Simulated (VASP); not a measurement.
**C: single point with PBEsol**

System: C, a slab with vacuum.

```
C
1.0
     2.51292    0.00000    0.00000
     0.00000    2.51292    0.00000
     0.00000    0.00000   21.99607
C
10
Direct
  0.00000 0.00000 0.32183
  0.00000 0.50000 0.35744
  0.50000 0.50000 0.39940
  0.50000 0.00000 0.43926
  0.00000 0.00000 0.47987
  0.00000 0.50000 0.52013
  0.50000 0.50000 0.56074
  0.50000 0.00000 0.60060
  0.00000 0.00000 0.64256
  0.00000 0.50000 0.67817
```

```json
{
  "Program": "VASP 6.6.1",
  "Task": "single point",
  "Functional": "PBEsol",
  "Potentials or basis": "VASP PAW PBE potentials, release 64 (C)",
  "Cutoff": "520 eV",
  "k mesh": "10 × 10 × 1",
  "Occupations": "gaussian, width 0.03 eV",
  "Spin": "no spin polarisation"
}
```

* Largest force: 0.062 eV/Å
* Band gap on the k mesh: zero (bands 20 and 21 overlap by 0.39 eV)

Forces in eV/Å, atoms in the order of the input:
```
C    0.000  0.000 -0.062
C    0.000  0.000  0.011
C    0.000  0.000 -0.004
C    0.000  0.000  0.002
C    0.000  0.000 -0.002
C    0.000  0.000  0.002
C    0.000  0.000 -0.002
C    0.000  0.000  0.004
C    0.000  0.000 -0.011
C    0.000  0.000  0.062
```

Levels at points of the mesh, in eV from the Fermi level:
```csv
k point,band 18,band 19,band 20,band 21,band 22,band 23
"(0.00, 0.00, 0.00)",-1.18,-0.13,0.23,3.11,3.93,3.95
"(0.50, 0.00, 0.00)",-3.36,-0.63,-0.29,0.47,0.65,7.66
"(0.00, 0.50, 0.00)",-2.85,-1.22,-1.22,4.03,4.03,7.74
"(0.50, 0.50, 0.00)",-6.77,-1.86,-1.86,-0.17,-0.17,5.56
```

Run time: 5.6 min on 1 thread of Intel Xeon 8481C (shared host), peak memory 0.29 GiB.

Caveat: the PAW data sets were made with another functional, which shifts forces and pressure a little.
